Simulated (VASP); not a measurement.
H3ClO, 5 atoms in the cell. Symmetry: R3m, No. 160, trigonal system. Conventional cell: a = 4.662 Å, b = 4.662 Å, c = 10.188 Å, α = 90.00°, β = 90.00°, γ = 120.00°. Within 1.4 Å of H (site symmetry m) lie 1 O at 1.00 Å. Cl (site symmetry 3m) has 3 H at 1.87 Å within 2.5 Å. O (site symmetry 3m) has 3 H at 1.00 Å within 1.4 Å.  This cell differs from its parent crystal: strain -0.025 along x and y, -0.025 along z.

- Program: VASP 6.6.1
- Task: single point
- Functional: PBEsol
- Potentials or basis: VASP PAW PBE potentials, release 64 (H, Cl, O)
- Cutoff: 600 eV
- k mesh: 6 × 6 × 6
- Occupations: gaussian, width 0.05 eV
- Spin: no spin polarisation
- Dipole correction: no
- Further INCAR settings: ALGO = Normal; EDIFF = 1e-06; NBANDS = 16

Potentials or basis: VASP PAW PBE potentials, release 64 (H, Cl, O).

Command:

```sh
$ cat potpaw_PBE.64/H/POTCAR potpaw_PBE.64/Cl/POTCAR potpaw_PBE.64/O/POTCAR > POTCAR
$ mpirun -np 1 vasp_std > vasp.out
```

Hardware: 1 thread of Intel Xeon 8481C, with other jobs on the host.

How long does it take, and how much memory?

Run time: 41 s on 1 thread of Intel Xeon 8481C (shared host), peak memory 0.21 GiB. Counts: scf iterations 14, k points 32.
